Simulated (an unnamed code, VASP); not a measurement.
# ZnSb2O: VASP beside the unnamed code

```
Zn Sb O
1.0
     3.27704    0.00000    0.00000
    -1.63852    2.83800    0.00000
     0.00000    0.00000    9.84852
Zn Sb O
1 2 1
Direct
  0.00000 0.00000 0.50000
  0.00000 0.00000 0.20136
  0.00000 0.00000 0.79864
  0.00000 0.00000 0.00000
```

Alike in both runs: functional PBE; k mesh 6 × 6 × 4; occupations gaussian, width 0.1 eV; no spin polarisation.

The unnamed code relaxed the structure, and its values are those at the end. VASP's run is a single point on that final structure, the one shown.

|  | VASP | unnamed code |
| --- | --- | --- |
| version | VASP 6.6.1 | unnamed code |
| potentials or method | VASP PAW PBE potentials, release 64 (Zn, Sb, O) | scalar-relativistic, plane waves, PAW |
| plane-wave cutoff (eV) | 520 | 420 |
| valence electrons in the cell | 28 | 48 |

```csv
,VASP,unnamed code,unnamed code less VASP
gap on the k mesh at the Fermi level (eV),none,none,-
pressure (GPa),0.2,0.2,-0.01
rms of the force components (eV/Å),0.011,0.000,-0.0109
```

A gap of «none» marks a metal or a gap that the smearing closes. VASP's potentials hold 28 valence electrons a cell and the unnamed code's 48, so a difference there can come from the potentials and not from the codes.

The k mesh is coarse, so the values compare programs but aren't converged. Neither program's run includes spin-orbit coupling.

Run times:

- unnamed code: 68 s of wall time on 1 thread of an Intel Xeon at 2.7 GHz, started by `dft run input.yaml --threads 1 --pin off --max-ram 2560MiB --backend cpu --events-out ev --progress --plain --runs-dir out`.

Each time is that of a single run on a host shared with other jobs, which can slow it. The unnamed code's time covers its whole relaxation, of 16 steps. The unnamed code was a development build. These times show the scale of the cost.
